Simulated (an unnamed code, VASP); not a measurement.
This is a calculation of H for the unnamed code.

input.yaml

```yaml
crystal:
  lattice:
    - [-1.69153447, 1.69153447, 2.05847399]
    - [1.69153447, -1.69153447, 2.05847399]
    - [1.69153447, 1.69153447, -2.05847399]
  atoms:
    - { symbol: H, position: [0.09013771, 0.09013771, 0.0] }
    - { symbol: H, position: [0.90986229, 0.90986229, 0.0] }
hamiltonian:
  xc: pbesol
  pseudopotentials: { kind: paw }
kpoints:
  mp_grid: { grid: [11, 11, 11] }
scf:
  occupations: { method: fermi_dirac, width: 0.05 }
output:
  forces: true
  stress: true
  eigenvalues: true
relax:
  f_tol: 0.01
  max_steps: 40
  cell: { stress_tol: 0.05 }
```

Potentials or basis: unnamed-code PAW.

Launch:

```sh
$ dft run input.yaml --threads 2 --pin off --max-ram 5632MiB --backend cpu --events-out ev --progress --plain --runs-dir out
```

Set up the same calculation for VASP 6.6.1. Potentials there: VASP PAW PBE potentials, release 64 (H_h).

As run (the cutoff follows the program's own potentials):

INCAR

```
PREC = Accurate
ENCUT = 1230
EDIFF = 1E-7
ISMEAR = -1
SIGMA = 0.05
LREAL = False
LASPH = True
NELM = 120
ALGO = Normal
ISIF = 3
LWAVE = False
LCHARG = False
GGA = PS
IBRION = 2
NSW = 60
EDIFFG = -0.01
GGA_COMPAT = False
NELMIN = 4
```

File KPOINTS:

```
regular mesh
0
Gamma
  11 11 11
```

Contents of POSCAR:

```
H
1.0
   -1.6915344700      1.6915344700      2.0584739900
    1.6915344700     -1.6915344700      2.0584739900
    1.6915344700      1.6915344700     -2.0584739900
H
2
Direct
    0.0901377100      0.0901377100      0.0000000000
    0.9098622900      0.9098622900      0.0000000000
```

Potentials or basis: VASP PAW PBE potentials, release 64 (H_h).

Run with:

```console
$ cat potpaw_PBE.64/H_h/POTCAR > POTCAR
$ mpirun -np 1 vasp_std > vasp.out
```

Both were run:

|  | VASP | unnamed code | unnamed code less VASP |
| --- | --- | --- | --- |
| gap on the k mesh at the Fermi level, each at its own relaxed structure (eV) | 8.68 | 9.03 | +0.350 |
| relaxed volume (Å³/atom) | 11.82 | 13.97 | +2.155 |
| relaxed length of the cell vector where the two differ most in proportion (Å) | 3.160 | 3.350 | +0.1903 |

VASP's potentials were made for PBE, not for PBEsol. One of these differences is far larger than is usual between the two programs; its cause wasn't traced.

Noted on the unnamed code's run: the volume moved by over 15 %; odd divisions of the mesh miss points on the zone boundary, where band edges often lie, so the gap on the mesh can be too wide; the plane-wave basis is chosen anew once the cell has moved, so the energies of steps on either side of that aren't comparable.

How long it took:

- unnamed code: 7.8 s of wall time on 2 threads of an Arm Neoverse V2, started by `dft run input.yaml --threads 2 --pin off --max-ram 5632MiB --backend cpu --events-out ev --progress --plain --runs-dir out`.

Each time is that of a single run on a shared host, so it is rough. The unnamed code's time covers its whole relaxation, of 14 steps. The unnamed code was a development build.
